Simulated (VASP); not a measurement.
Input of a VASP 6.6.1 run:

INCAR

```
ALGO = Fast
EDIFF = 1E-6
EDIFFG = -0.015
ENCUT = 600
GGA = PS
IBRION = 2
ISIF = 3
ISMEAR = 0
LASPH = True
LCHARG = False
LREAL = False
LWAVE = False
NELM = 100
NSW = 100
PREC = Accurate
SIGMA = 0.1
```

The input KPOINTS:

```
k-points
0
Gamma
  6 6 6
```

File POSCAR:

```
Be
1.0
    0.0449977371      3.1714369866      3.0846733116
    3.2557691651     -0.0109308083      3.1406018570
    3.2618388023      3.2334351692     -0.0170004455
Be
8
Direct
    0.0259570271     -0.0454256432      0.0304134812
   -0.0097574567     -0.0169054482      0.5148621114
   -0.0271010202      0.4487113605      0.0254695576
    0.0521367592      0.4850972991      0.4245276606
    0.4673043956      0.0346614249     -0.0583352732
    0.5276131295      0.0056686071      0.5239466444
    0.5239317105      0.5565852757     -0.0316706038
    0.4399154551      0.5316071241      0.5707864218
```

Potentials or basis: VASP PAW PBE potentials, release 64 (Be).

Launch:

```console
$ cat potpaw_PBE.64/Be/POTCAR > POTCAR
$ mpirun -np 1 vasp_std > vasp.out
```

(1) What does it give for the band gap on the k mesh?

(2) Estimate the relaxed cell.

(3) What does it give for the space group after relaxing (to 0.1 Å)?

Results:

(1) zero (bands 8 and 9 overlap by 0.90 eV).

(2) a = 4.458 Å, b = 4.458 Å, c = 4.458 Å, α = 60.00°, β = 60.00°, γ = 60.00°.

(3) Fm-3m (No. 225).

Run time: the PBEsol cell relaxation behind this (8 atoms in its input) took 19 min of wall time on one MPI rank of Intel Xeon 8259CL. The host was shared with other jobs, which can slow a run.
